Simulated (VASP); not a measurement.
# WS2 in VASP: single point with PBEsol+D4

Aim: the single point of WS2 with PBEsol+D4.

Everything below comes from runs of VASP 6.6.1. Logs are shortened: lines on timing, memory, paths and dates and some standing lists are left out, and cuts for length are marked.

### 1 The cell of the first run

The cell holds a slab with vacuum, 3 atoms: a = 3.252 Å, b = 3.252 Å, c = 25.103 Å, α = 90.00°, β = 90.00°, γ = 120.00°.

### 2 Single point, PBEsol+D4

Contents of INCAR:

```
SYSTEM = WS2
ALGO     = Normal         ! electronic algorithm
DIPOL    = 0.5 0.5 0.613
EDIFF    = 1E-6           ! SCF threshold, eV
ENCUT    = 400            ! plane-wave cutoff, eV
GGA      = PS             ! functional
GGA_COMPAT= .FALSE.      
IDIPOL   = 3            
ISIF     = 2              ! what is computed and relaxed
ISMEAR   = 0              ! smearing method
IVDW     = 13             ! dispersion correction
LASPH    = .TRUE.         ! aspherical terms in the spheres
LCHARG   = .FALSE.        ! write CHGCAR
LDIPOL   = .TRUE.       
LREAL    = .FALSE.        ! projectors in reciprocal space
LWAVE    = .FALSE.        ! write WAVECAR
NBANDS   = 20             ! bands
NELM     = 120            ! most SCF steps
NELMDL   = -8           
PREC     = Accurate       ! precision mode
SIGMA    = 0.04           ! smearing width, eV
```

Contents of KPOINTS:

```
k-points
0
G
  12 12 1
  0 0 0
```

Contents of POSCAR:

```
WS2
1.0
    1.6262248610      2.8167040839      0.0000000000
   -3.2524497221      0.0000000000      0.0000000000
    0.0000000000      0.0000000000     25.1026816510
S W
2 1
Direct
    0.6666666667      0.3333333333      0.5491892405
    0.6666666667      0.3333333333      0.6743514720
    0.3333333333      0.6666666667      0.6147088750
```

Potentials or basis: VASP PAW PBE potentials, release 64 (S, W_sv).

Launch:

```sh
$ cat potpaw_PBE.64/S/POTCAR potpaw_PBE.64/W_sv/POTCAR > POTCAR
$ mpirun -np 1 vasp_std > vasp.out
```

OUTCAR:

```text
SYSTEM = WS2
   EDIFF = 1E-6
   ENCUT = 400
   GGA = PS
   ISIF = 2
   ISMEAR = 0
   IVDW = 13
   LASPH = .TRUE.
   LREAL = .FALSE.
   NELM = 120
   NELMDL = -8
   PREC = Accurate

 ion  position               nearest neighbor table
   1  0.667  0.333  0.549-   3 2.50   3 2.50   3 2.50
   2  0.667  0.333  0.674-   3 2.40   3 2.40   3 2.40
   3  0.333  0.667  0.615-   2 2.40   2 2.40   2 2.40   1 2.50   1 2.50   1 2.50

  LATTYP: Found a hexagonal cell.
 ALAT       =     3.2524497221
 C/A-ratio  =     7.7180844581

  Lattice vectors:

 A1 = (   1.6262248610,   2.8167040839,   0.0000000000)
 A2 = (  -3.2524497221,   0.0000000000,   0.0000000000)
 A3 = (   0.0000000000,   0.0000000000,  25.1026816510)

Analysis of symmetry for initial positions (statically):
=====================================================================
 Subroutine PRICEL returns:
 Original cell was already a primitive cell.

 Routine SETGRP: Setting up the symmetry group for a
 hexagonal supercell.

 Subroutine GETGRP returns: Found  6 space group operations
 (whereof  6 operations were pure point group operations)
 out of a pool of 24 trial point group operations.

The static configuration has the point symmetry C_3v.

Analysis of symmetry for dynamics (positions and initial velocities):
=====================================================================
 Subroutine PRICEL returns:
 Original cell was already a primitive cell.

 Routine SETGRP: Setting up the symmetry group for a
 hexagonal supercell.

 Subroutine GETGRP returns: Found  6 space group operations
 (whereof  6 operations were pure point group operations)
 out of a pool of 24 trial point group operations.

The dynamic configuration has the point symmetry C_3v.

 Subroutine INISYM returns: Found  6 space group operations
 (whereof  6 operations are pure point group operations),
 and found     1 'primitive' translations

----------------------------------------------------------------------------------------

                                     Primitive cell

  volume of cell :     229.9704

  direct lattice vectors                    reciprocal lattice vectors
     1.626224861  2.816704084  0.000000000     0.000000000  0.355024870  0.000000000
    -3.252449722  0.000000000  0.000000000    -0.307460556  0.177512435  0.000000000
     0.000000000  0.000000000 25.102681651     0.000000000  0.000000000  0.039836381

  length of vectors
     3.252449722  3.252449722 25.102681651     0.355024870  0.355024870  0.039836381

  position of ions in fractional coordinates (direct lattice)
     0.666666667  0.333333333  0.549189240
     0.666666667  0.333333333  0.674351472
     0.333333333  0.666666667  0.614708875

  ion indices of the primitive-cell ions
   primitive index   ion index
                 1           1
                 2           2
                 3           3

----------------------------------------------------------------------------------------

 KPOINTS: k-points

Automatic generation of k-mesh.
 Grid dimensions read from file:
 generate k-points for:   12   12    1

 Generating k-lattice:

  Cartesian coordinates                     Fractional coordinates (reciprocal lattice)
     0.000000000  0.029585406  0.000000000     0.083333333  0.000000000  0.000000000
    -0.025621713  0.014792703  0.000000000     0.000000000  0.083333333  0.000000000
     0.000000000  0.000000000  0.039836381     0.000000000  0.000000000  1.000000000

  Length of vectors
     0.029585406  0.029585406  0.039836381

  Shift w.r.t. Gamma in fractional coordinates (k-lattice)
     0.000000000  0.000000000  0.000000000

 Subroutine IBZKPT returns following result:
 ===========================================

 Found     19 irreducible k-points:

 Following reciprocal coordinates:
            Coordinates               Weight
  0.000000  0.000000  0.000000      1.000000
  0.083333  0.000000  0.000000      6.000000
  0.166667  0.000000  0.000000      6.000000
  0.250000  0.000000  0.000000      6.000000
  0.333333  0.000000  0.000000      6.000000
  0.416667  0.000000  0.000000      6.000000
[... 11 lines left out ...]
  0.333333  0.250000  0.000000     12.000000
  0.333333  0.333333  0.000000      2.000000
   k-points           NKPTS =     19   k-points in BZ     NKDIM =     19   number of bands    NBANDS=     20
   number of dos      NEDOS =    301   number of ions     NIONS =      3
   total plane-waves  NPLWV =  96768
   dimension x,y,z NGX =    24 NGY =   24 NGZ =  168
   dimension x,y,z NGXF=    48 NGYF=   48 NGZF=  336
   ions per type =               2   1
   NGX,Y,Z   is equivalent  to a cutoff of  12.27, 12.27, 11.13 a.u.
   NGXF,Y,Z  is equivalent  to a cutoff of  24.53, 24.53, 22.25 a.u.
 SYSTEM =  WS2
   PREC   = accura    normal or accurate (medium, high low for compatibility)
   ISTART =      0    job   : 0-new  1-cont  2-samecut
   ICHARG =      2    charge: 1-file 2-atom 10-const
   ISPIN  =      1    spin polarized calculation?
   LNONCOLLINEAR =      F non collinear calculations
   LSORBIT =      F    spin-orbit coupling
   LASPH  =      T    aspherical Exc in radial PAW
   ENCUT  =  400.0 eV  29.40 Ry    5.42 a.u.   5.30  5.30 40.94*2*pi/ulx,y,z
   NELM   =    120;   NELMIN=  2; NELMDL= -8     # of ELM steps
   EDIFF  = 0.1E-05   stopping-criterion for ELM
   LREAL  =      F    real-space projection
   EDIFFG = 0.1E-04   stopping-criterion for IOM
   NSW    =      0    number of steps for IOM
   IBRION =     -1    ionic relax: 0-MD 1-quasi-New 2-CG
   NFREE  =      0    steps in history (QN), initial steepest desc. (CG)
   ISIF   =      2    stress and relaxation
   ISYM   =      2    0-nonsym 1-usesym 2-fastsym
   POTIM  = 0.5000    time-step for ionic-motion
   TEBEG  =    0.0;   TEEND  =   0.0 temperature during run
   PSTRESS=    0.0 pullay stress
   NELECT =      26.0000    total number of electrons
   NUPDOWN=      -1.0000    fix difference up-down
   EMIN   =  10.00;   EMAX   =-10.00  energy-range for DOS
   EFERMI =   0.00;   METHOD = LEGACY
   ISMEAR =     0;   SIGMA  =   0.04  broadening in eV -4-tet -1-fermi 0-gaus
   EFERMI_NEDOS =   21; number of points for ismear=-14 and -15
   IALGO  =     38    algorithm
   IMIX   =      4    mixing-type and parameters
     AMIX     =   0.40;   BMIX     =  1.00
     AMIX_MAG =   1.60;   BMIX_MAG =  1.00
  volume/ion in A,a.u.               =      76.66       517.31
  Fermi-wavevector in a.u.,A,eV,Ry     =   0.791605  1.495917  8.525938  0.626639
  Thomas-Fermi vector in A             =   1.897179
   LORBIT       =      0    0 simple, 1 ext, 2 COOP (PROOUT), +10 PAW based schemes
   GGA     = PS    functional components
   LHFCALC =     F    Hartree Fock is set to
   AEXX    =    0.0000 exact exchange contribution
   IVDW    =    13    specifies the selected vdW correction
   LEPSILON=     F    determine dielectric tensor
   LRPA    =     F    only Hartree local field effects (RPA)
 non-spin polarized calculation
 Gauss-broadening in eV      SIGMA  =   0.04
  energy-cutoff  :      400.00
  volume of cell :      229.97
 maximum number of plane-waves:      4211
 NGX is ok and might be reduce to    24
   NGX = 11   NGY = 11   NGZ = 81

 dipolmoment           0.000000      0.000000     -0.004252 electrons x Angstroem

 number of electron      26.0000008 magnetization

 dipolmoment           0.000000      0.000000      0.003072 electrons x Angstroem

 Free energy of the ion-electron system (eV)
  ---------------------------------------------------
  ext. energy  EPLUGINS =         0.00000000
  ---------------------------------------------------
  free energy    TOTEN  =       -25.03452642 eV

  energy without entropy =      -25.03452642  energy(sigma->0) =      -25.03452642

 E-fermi :  -2.4755     XC(G=0):  -3.0386

 val. band max:       -2.7000523500   @ k =   0.0000   0.0000   0.0000
 cond. band min:      -1.3164813165   @ k =   0.3333   0.3333   0.0000
 fundamental gap:      1.3835710336
 Fermi energy:        -2.4754719447

 k-point     1 :       0.0000    0.0000    0.0000
  band No.  band energies     occupation
      1     -76.9638      2.00000
      2     -41.1483      2.00000
      3     -41.0542      2.00000
      4     -41.0542      2.00000
      5     -17.3298      2.00000
      6     -15.7398      2.00000
[... 12 lines left out ...]
     19       2.6446      0.00000
     20       2.7255      0.00000

 k-point     2 :       0.0833    0.0000    0.0000
  band No.  band energies     occupation
      1     -76.9630      2.00000
      2     -41.1452      2.00000
      3     -41.0721      2.00000
      4     -41.0584      2.00000
      5     -17.2257      2.00000
      6     -15.7004      2.00000
[... 12 lines left out ...]
     19       2.7810      0.00000
     20       2.9277      0.00000

 k-point     3 :       0.1667    0.0000    0.0000
  band No.  band energies     occupation
      1     -76.9608      2.00000
      2     -41.1370      2.00000
      3     -41.1205      2.00000
      4     -41.0699      2.00000
      5     -16.9302      2.00000
      6     -15.5881      2.00000
[... 12 lines left out ...]
     19       3.1654      0.00000
     20       3.5159      0.00000

 k-point     4 :       0.2500    0.0000    0.0000
  band No.  band energies     occupation
      1     -76.9577      2.00000
      2     -41.1868      2.00000
      3     -41.1247      2.00000
      4     -41.0855      2.00000
      5     -16.4947      2.00000
      6     -15.4216      2.00000
[... 314 lines left out ...]
 k-point    18 :       0.3333    0.2500    0.0000
  band No.  band energies     occupation
      1     -76.9506      2.00000
      2     -41.2712      2.00000
      3     -41.1924      2.00000
      4     -41.0969      2.00000
      5     -15.2972      2.00000
      6     -14.8723      2.00000
[... 12 lines left out ...]
     19       4.6821      0.00000
     20       6.1855      0.00000

 k-point    19 :       0.3333    0.3333    0.0000
  band No.  band energies     occupation
      1     -76.9502      2.00000
      2     -41.2507      2.00000
      3     -41.2239      2.00000
      4     -41.0954      2.00000
      5     -15.2291      2.00000
      6     -14.8234      2.00000
[... 12 lines left out ...]
     19       3.9886      0.00000
     20       6.4264      0.00000

------------------------ aborting loop because EDIFF is reached ----------------------------------------

 vacuum level on the upper side and lower side of the slab       (xc-potential included)         0.022        -0.037

  DFT-D4 for vdW energy calculation

  Edisp (eV):   -0.48594

  FORCE on cell =-STRESS in cart. coord.  units (eV):
  Direction    XX          YY          ZZ          XY          YZ          ZX
  --------------------------------------------------------------------------------------
  -------------------------------------------------------------------------------------
  Total      -4.26480    -4.26480    -2.43460     0.00000    -0.00000     0.00000
  in kB     -29.71238   -29.71238   -16.96157     0.00000    -0.00000     0.00000
  external pressure =      -25.46 kB  Pullay stress =        0.00 kB

 VOLUME and BASIS-vectors are now :
 -----------------------------------------------------------------------------
  energy-cutoff  :      400.00
  volume of cell :      229.97
      direct lattice vectors                 reciprocal lattice vectors
     1.626224861  2.816704084  0.000000000     0.000000000  0.355024870  0.000000000
    -3.252449722  0.000000000  0.000000000    -0.307460556  0.177512435  0.000000000
     0.000000000  0.000000000 25.102681651     0.000000000  0.000000000  0.039836381

 POSITION                                       TOTAL-FORCE (eV/Angst)
 -----------------------------------------------------------------------------------
      0.00000      1.87780     13.78612        -0.000000     -0.000000      1.763152
      0.00000      1.87780     16.92803         0.000000      0.000000      0.323335
     -1.62622      0.93890     15.43084         0.000000      0.000000     -2.086486
 -----------------------------------------------------------------------------------
    total drift:                                0.000000     -0.000000     -0.000332

  FREE ENERGIE OF THE ION-ELECTRON SYSTEM (eV)
  ---------------------------------------------------
  free  energy   TOTEN  =       -25.5204644569 eV

  energy  without entropy=      -25.5204644569  energy(sigma->0) =      -25.52046446

 vacuum level on the upper side and lower side of the slab         2.932         2.870
```

Wall time 100 s (1 thread of Intel Xeon (Emerald Rapids), shared host); peak memory 0.31 GiB.

What came out:

* Free energy: -25.5205 eV
* Largest force: 2.086 eV/Å
* Band gap on the k mesh: 1.38 eV (least direct gap 1.60 eV)
* Dispersion energy per atom: -0.162 eV

Forces in eV/Å, atoms in the order of the input:
```
S    0.000  0.000  1.763
S    0.000  0.000  0.323
W    0.000  0.000 -2.086
```

Caveat: the PAW data sets were made with another functional, which shifts forces and pressure a little; spin-orbit coupling is left out, which moves the levels of the heavy elements.
